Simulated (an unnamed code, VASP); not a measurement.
One calculation of Ge, two programs

```
Ge
1.0
    -3.52666    3.52666    2.03518
     3.52666   -3.52666    2.03518
     3.52666    3.52666   -2.03518
Ge
4
Direct
  0.67848 0.67848 0.35696
  0.32152 0.32152 0.64304
  0.32152 0.67848 0.00000
  0.67848 0.32152 0.00000
```

Alike in both runs: functional PBE; k mesh 14 × 14 × 14; occupations gaussian, width 0.1 eV; no spin polarisation.

The unnamed code relaxed the structure, and its values are those at the end. VASP's run is a single point on that final structure, the one shown.

|  | VASP | unnamed code |
| --- | --- | --- |
| version | VASP 6.6.1 | unnamed code |
| potentials or method | VASP PAW PBE potentials, release 64 (Ge_d) | scalar-relativistic, plane waves, PAW |
| plane-wave cutoff (eV) | 520 | 420 |
| valence electrons in the cell | 56 | 56 |

```tsv
	VASP	unnamed code	unnamed code less VASP
gap on the k mesh at the Fermi level (eV)	none	none	-
pressure (GPa)	0.0	0.0	+0.04
```

A gap of «none» marks a metal or a gap that the smearing closes.

Cost of the runs:

|  | unnamed code | VASP |
| --- | --- | --- |
| wall time | 227 s | not given |
| run on | 1 thread | 1 core |
| processor | Arm Neoverse V1 | Intel Xeon 6975P-C (Granite Rapids) |
| launch command | `dft run input.yaml --threads 1 --pin off --max-ram 2560MiB --backend cpu --events-out ev --progress --plain --runs-dir out` | `mpirun -np 1 vasp_std > vasp.out` |

Each time is that of a single run on a host shared with other jobs, which can slow it. The unnamed code's time covers its whole relaxation, of 4 steps. The unnamed code was a development build. These times show the scale of the cost.
